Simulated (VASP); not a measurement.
A run of VASP 6.6.1 is set up as follows.

Contents of INCAR:

```
PREC = Accurate ; ENCUT = 520
EDIFF = 1E-6 ; ISMEAR = 0
SIGMA = 0.01 ; LREAL = False
LASPH = True ; NELM = 80
ALGO = Normal ; ISIF = 2
LWAVE = False ; LCHARG = False
GGA = PS ; NBANDS = 15
```

KPOINTS

```
regular mesh
0
Gamma
  6 6 6
```

File POSCAR:

```
KI
1.0
    0.0000000000      3.3660570087      3.3660570087
    3.3660570087      0.0000000000      3.3660570087
    3.3660570087      3.3660570087      0.0000000000
K I
1 1
Direct
    0.0000000000      0.0000000000      0.0000000000
    0.5000000000      0.5000000000      0.5000000000
```

Potentials or basis: VASP PAW PBE potentials, release 64 (K_sv, I).

Run with:

```console
$ cat potpaw_PBE.64/K_sv/POTCAR potpaw_PBE.64/I/POTCAR > POTCAR
$ mpirun -np 1 vasp_std > vasp.out
```

**Question.** Predict the pressure.

**Answer.** 2.0 GPa.

**Question.** Estimate the band gap on the k mesh.

**Answer.** 4.16 eV.

Caveat: the PAW data sets were made with another functional, which shifts forces and pressure a little; spin-orbit coupling is left out, which moves the levels of the heavy elements. A k mesh can miss the band edges.

The PBEsol single point behind this (2 atoms in its input) took 17 s on one MPI rank of AMD EPYC 7R13 (Zen 3). The host was shared with other jobs.
